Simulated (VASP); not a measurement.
# TiN (Fm-3m) in VASP: single point with PBE

Aim: the single point of TiN with PBE.

Everything below comes from runs of VASP 6.6.1. Logs are shortened: lines on timing, memory, paths and dates and some standing lists are left out, and cuts for length are marked.

## Step 1: The cell of the first run

It takes space group Fm-3m (No. 225, cubic). The conventional cell has a = 4.115 Å, b = 4.115 Å, c = 4.115 Å, α = 90.00°, β = 90.00°, γ = 90.00°. Within 2.7 Å of Ti (site symmetry m-3m) lie 6 N at 2.06 Å. N (site symmetry m-3m) has 6 Ti at 2.06 Å within 2.7 Å.

## Step 2: Single point, PBE

Input file INCAR:

```
SYSTEM = TiN
PREC     = Accurate       ! precision mode
ENCUT    = 600            ! plane-wave cutoff, eV
EDIFF    = 1E-6           ! SCF threshold, eV
ISMEAR   = -1             ! smearing method
SIGMA    = 0.1            ! smearing width, eV
LREAL    = .False.        ! projectors in reciprocal space
LASPH    = .True.         ! aspherical terms in the spheres
NELM     = 120            ! most SCF steps
ALGO     = Normal         ! electronic algorithm
ISIF     = 2              ! what is computed and relaxed
LWAVE    = .False.        ! write WAVECAR
LCHARG   = .False.        ! write CHGCAR
GGA      = PE             ! functional
NBANDS   = 16             ! bands
GGA_COMPAT= .False.
```

Input file KPOINTS:

```
Automatic mesh
0
Gamma
  18 18 18
  0 0 0
```

Input file POSCAR:

```
TiN
1.0
    0.0000000000      2.0576516770      2.0576516770
    2.0576516770      0.0000000000      2.0576516770
    2.0576516770      2.0576516770      0.0000000000
Ti N
1 1
Direct
    0.0000000000      0.0000000000      0.0000000000
    0.5000000000      0.5000000000      0.5000000000
```

Potentials or basis: VASP PAW PBE potentials, release 64 (Ti_sv, N).

Started as:

```console
cat potpaw_PBE.64/Ti_sv/POTCAR potpaw_PBE.64/N/POTCAR > POTCAR
mpirun -np 1 vasp_std > vasp.out
```

OUTCAR:

```text
SYSTEM = TiN
   PREC = Accurate
   ENCUT = 600
   EDIFF = 1E-6
   ISMEAR = -1
   LREAL = .False.
   LASPH = .True.
   NELM = 120
   ISIF = 2
   GGA = PE

 ion  position               nearest neighbor table
   1  0.000  0.000  0.000-   2 2.06   2 2.06   2 2.06   2 2.06   2 2.06   2 2.06
   2  0.500  0.500  0.500-   1 2.06   1 2.06   1 2.06   1 2.06   1 2.06   1 2.06

  LATTYP: Found a face centered cubic cell.
 ALAT       =     4.1153033540

  Lattice vectors:

 A1 = (   0.0000000000,   2.0576516770,   2.0576516770)
 A2 = (   2.0576516770,   0.0000000000,   2.0576516770)
 A3 = (   2.0576516770,   2.0576516770,   0.0000000000)

Analysis of symmetry for initial positions (statically):
=====================================================================
 Subroutine PRICEL returns:
 Original cell was already a primitive cell.

 Routine SETGRP: Setting up the symmetry group for a
 face centered cubic supercell.

 Subroutine GETGRP returns: Found 48 space group operations
 (whereof 48 operations were pure point group operations)
 out of a pool of 48 trial point group operations.

The static configuration has the point symmetry O_h .

Analysis of symmetry for dynamics (positions and initial velocities):
=====================================================================
 Subroutine PRICEL returns:
 Original cell was already a primitive cell.

 Routine SETGRP: Setting up the symmetry group for a
 face centered cubic supercell.

 Subroutine GETGRP returns: Found 48 space group operations
 (whereof 48 operations were pure point group operations)
 out of a pool of 48 trial point group operations.

The dynamic configuration has the point symmetry O_h .

 Subroutine INISYM returns: Found 48 space group operations
 (whereof 48 operations are pure point group operations),
 and found     1 'primitive' translations

----------------------------------------------------------------------------------------

                                     Primitive cell

  volume of cell :      17.4239

  direct lattice vectors                    reciprocal lattice vectors
     0.000000000  2.057651677  2.057651677    -0.242995452  0.242995452  0.242995452
     2.057651677  0.000000000  2.057651677     0.242995452 -0.242995452  0.242995452
     2.057651677  2.057651677  0.000000000     0.242995452  0.242995452 -0.242995452

  length of vectors
     2.909958908  2.909958908  2.909958908     0.420880469  0.420880469  0.420880469

  position of ions in fractional coordinates (direct lattice)
     0.000000000  0.000000000  0.000000000
     0.500000000  0.500000000  0.500000000

  ion indices of the primitive-cell ions
   primitive index   ion index
                 1           1
                 2           2

----------------------------------------------------------------------------------------

 KPOINTS: Automatic mesh

Automatic generation of k-mesh.
 Grid dimensions read from file:
 generate k-points for:   18   18   18

 Generating k-lattice:

  Cartesian coordinates                     Fractional coordinates (reciprocal lattice)
    -0.013499747  0.013499747  0.013499747     0.055555556  0.000000000  0.000000000
     0.013499747 -0.013499747  0.013499747     0.000000000  0.055555556  0.000000000
     0.013499747  0.013499747 -0.013499747     0.000000000  0.000000000  0.055555556

  Length of vectors
     0.023382248  0.023382248  0.023382248

  Shift w.r.t. Gamma in fractional coordinates (k-lattice)
     0.000000000  0.000000000  0.000000000

 Subroutine IBZKPT returns following result:
 ===========================================

 Found    195 irreducible k-points:

 Following reciprocal coordinates:
            Coordinates               Weight
  0.000000  0.000000  0.000000      1.000000
  0.055556  0.000000  0.000000      8.000000
  0.111111  0.000000  0.000000      8.000000
  0.166667  0.000000  0.000000      8.000000
  0.222222  0.000000  0.000000      8.000000
  0.277778  0.000000  0.000000      8.000000
[... 16 lines left out ...]
 -0.277778  0.055556  0.000000     24.000000
 -0.222222  0.055556  0.000000     24.000000
 [... further k-points ...]
   k-points           NKPTS =    195   k-points in BZ     NKDIM =    195   number of bands    NBANDS=     16
   number of dos      NEDOS =    301   number of ions     NIONS =      2
   total plane-waves  NPLWV =  13824
   dimension x,y,z NGX =    24 NGY =   24 NGZ =   24
   dimension x,y,z NGXF=    48 NGYF=   48 NGZF=   48
   ions per type =               1   1
   NGX,Y,Z   is equivalent  to a cutoff of  13.71, 13.71, 13.71 a.u.
   NGXF,Y,Z  is equivalent  to a cutoff of  27.42, 27.42, 27.42 a.u.
 SYSTEM =  TiN
   PREC   = accura    normal or accurate (medium, high low for compatibility)
   ISTART =      0    job   : 0-new  1-cont  2-samecut
   ICHARG =      2    charge: 1-file 2-atom 10-const
   ISPIN  =      1    spin polarized calculation?
   LNONCOLLINEAR =      F non collinear calculations
   LSORBIT =      F    spin-orbit coupling
   LASPH  =      T    aspherical Exc in radial PAW
   ENCUT  =  600.0 eV  44.10 Ry    6.64 a.u.   5.81  5.81  5.81*2*pi/ulx,y,z
   NELM   =    120;   NELMIN=  2; NELMDL= -5     # of ELM steps
   EDIFF  = 0.1E-05   stopping-criterion for ELM
   LREAL  =      F    real-space projection
   EDIFFG = 0.1E-04   stopping-criterion for IOM
   NSW    =      0    number of steps for IOM
   IBRION =     -1    ionic relax: 0-MD 1-quasi-New 2-CG
   NFREE  =      0    steps in history (QN), initial steepest desc. (CG)
   ISIF   =      2    stress and relaxation
   ISYM   =      2    0-nonsym 1-usesym 2-fastsym
   POTIM  = 0.5000    time-step for ionic-motion
   TEBEG  =    0.0;   TEEND  =   0.0 temperature during run
   PSTRESS=    0.0 pullay stress
   NELECT =      17.0000    total number of electrons
   NUPDOWN=      -1.0000    fix difference up-down
   EMIN   =  10.00;   EMAX   =-10.00  energy-range for DOS
   EFERMI =   0.00;   METHOD = LEGACY
   ISMEAR =    -1;   SIGMA  =   0.10  broadening in eV -4-tet -1-fermi 0-gaus
   EFERMI_NEDOS =   21; number of points for ismear=-14 and -15
   IALGO  =     38    algorithm
   IMIX   =      4    mixing-type and parameters
     AMIX     =   0.40;   BMIX     =  1.00
     AMIX_MAG =   1.60;   BMIX_MAG =  1.00
  volume/ion in A,a.u.               =       8.71        58.79
  Fermi-wavevector in a.u.,A,eV,Ry     =   1.623713  3.068373 35.870999  2.636444
  Thomas-Fermi vector in A             =   2.717118
   LORBIT       =      0    0 simple, 1 ext, 2 COOP (PROOUT), +10 PAW based schemes
   GGA     = PE    functional components
   LHFCALC =     F    Hartree Fock is set to
   AEXX    =    0.0000 exact exchange contribution
   IVDW    =     0    specifies the selected vdW correction
   LEPSILON=     F    determine dielectric tensor
   LRPA    =     F    only Hartree local field effects (RPA)
 non-spin polarized calculation
  energy-cutoff  :      600.00
  volume of cell :       17.42
 maximum number of plane-waves:       594
   NGX = 11   NGY = 11   NGZ = 11

 number of electron      17.0000003 magnetization

 Free energy of the ion-electron system (eV)
  ---------------------------------------------------
  ext. energy  EPLUGINS =         0.00000000
  ---------------------------------------------------
  free energy    TOTEN  =       -19.48473605 eV

  energy without entropy =      -19.45976634  energy(sigma->0) =      -19.47225119

 E-fermi :  12.7201     XC(G=0): -13.5289

 val. band max:       12.6853504644   @ k =   0.5000   0.2222   0.0000
 cond. band min:      12.7316334043   @ k =   0.4444   0.2222   0.1111
 fundamental gap:      0.0462829399
 Fermi energy:        12.7200891840

 k-point     1 :       0.0000    0.0000    0.0000
  band No.  band energies     occupation
      1     -45.0212      2.00000
      2     -20.9217      2.00000
      3     -20.9217      2.00000
      4     -20.9217      2.00000
      5      -4.9410      2.00000
      6      10.5582      2.00000
[... 8 lines left out ...]
     15      26.1702      0.00000
     16      33.7556      0.00000

 k-point     2 :       0.0556    0.0000    0.0000
  band No.  band energies     occupation
      1     -45.0170      2.00000
      2     -20.9507      2.00000
      3     -20.9240      2.00000
      4     -20.9240      2.00000
      5      -4.8700      2.00000
      6      10.1606      2.00000
[... 8 lines left out ...]
     15      26.2532      0.00000
     16      33.6527      0.00000

 k-point     3 :       0.1111    0.0000    0.0000
  band No.  band energies     occupation
      1     -45.0046      2.00000
      2     -21.0334      2.00000
      3     -20.9304      2.00000
      4     -20.9304      2.00000
      5      -4.6633      2.00000
      6       9.3222      2.00000
[... 8 lines left out ...]
     15      26.4271      0.00000
     16      33.3613      0.00000

 k-point     4 :       0.1667    0.0000    0.0000
  band No.  band energies     occupation
      1     -44.9855      2.00000
      2     -21.1579      2.00000
      3     -20.9401      2.00000
      4     -20.9401      2.00000
      5      -4.3375      2.00000
      6       8.3348      2.00000
[... 8 lines left out ...]
     15      26.5169      0.00000
     16      32.7705      0.00000
[... 324 lines left out ...]
 k-point    22 :      -0.3333    0.0556    0.0000
  band No.  band energies     occupation
      1     -44.9038      2.00000
      2     -21.6413      2.00000
      3     -21.0096      2.00000
      4     -20.9719      2.00000
      5      -2.7920      2.00000
      6       5.1952      2.00000
[... 8 lines left out ...]
     15      26.7711      0.00000
     16      29.1705      0.00000

 k-point    23 :      -0.2778    0.0556    0.0000
  band No.  band energies     occupation
      1     -44.9261      2.00000
      2     -21.5100      2.00000
      3     -20.9998      2.00000
      4     -20.9580      2.00000
      5      -3.2577      2.00000
      6       5.9878      2.00000
[... 8 lines left out ...]
     15      26.4598      0.00000
     16      30.0043      0.00000

 k-point    24 :      -0.2222    0.0556    0.0000
  band No.  band energies     occupation
      1     -44.9508      2.00000
      2     -21.3612      2.00000
      3     -20.9866      2.00000
      4     -20.9447      2.00000
      5      -3.7299      2.00000
      6       6.8869      2.00000
[... 8 lines left out ...]
     15      26.4303      0.00000
     16      30.8994      0.00000

 [... further k-points ...]

------------------------ aborting loop because EDIFF is reached ----------------------------------------

  FORCE on cell =-STRESS in cart. coord.  units (eV):
  Direction    XX          YY          ZZ          XY          YZ          ZX
  --------------------------------------------------------------------------------------
  -------------------------------------------------------------------------------------
  Total        3.5300056      3.5300056      3.5300056     -0.0000000     -0.0000000     -0.0000000
  in kB      324.5939363    324.5939363    324.5939363     -0.0000000     -0.0000000     -0.0000000
  external PRESSURE =     324.5939363 kB  Pullay stress =       0.0000000 kB

 VOLUME and BASIS-vectors are now :
 -----------------------------------------------------------------------------
  energy-cutoff  :      600.00
  volume of cell :       17.42
      direct lattice vectors                 reciprocal lattice vectors
     0.000000000  2.057651677  2.057651677    -0.242995452  0.242995452  0.242995452
     2.057651677  0.000000000  2.057651677     0.242995452 -0.242995452  0.242995452
     2.057651677  2.057651677  0.000000000     0.242995452  0.242995452 -0.242995452

 POSITION                                       TOTAL-FORCE (eV/Angst)
 -----------------------------------------------------------------------------------
      0.00000      0.00000      0.00000         0.000000     -0.000000     -0.000000
      2.05765      2.05765      2.05765         0.000000      0.000000      0.000000
 -----------------------------------------------------------------------------------
    total drift:                                0.000000     -0.000000     -0.000000

  FREE ENERGIE OF THE ION-ELECTRON SYSTEM (eV)
  ---------------------------------------------------
  free  energy   TOTEN  =       -19.4847360468 eV

  energy  without entropy=      -19.4597663352  energy(sigma->0) =      -19.47225119
```

It took 39 s on 1 thread of Intel Xeon 8481C, shared host; peak memory 0.19 GiB.

Results:

| Item | Value |
| --- | --- |
| Free energy | -19.4847 eV |
| Pressure | 32.5 GPa |
| Band gap on the k mesh | zero (an odd number of electrons rules out a gap without spin polarisation) |

Caveat: the cell stands under pressure; an odd number of electrons without spin polarisation forces a metal; a magnetic or distorted state may lie lower.

The gap in the log of VASP goes by the Fermi energy; the results here count the filled bands.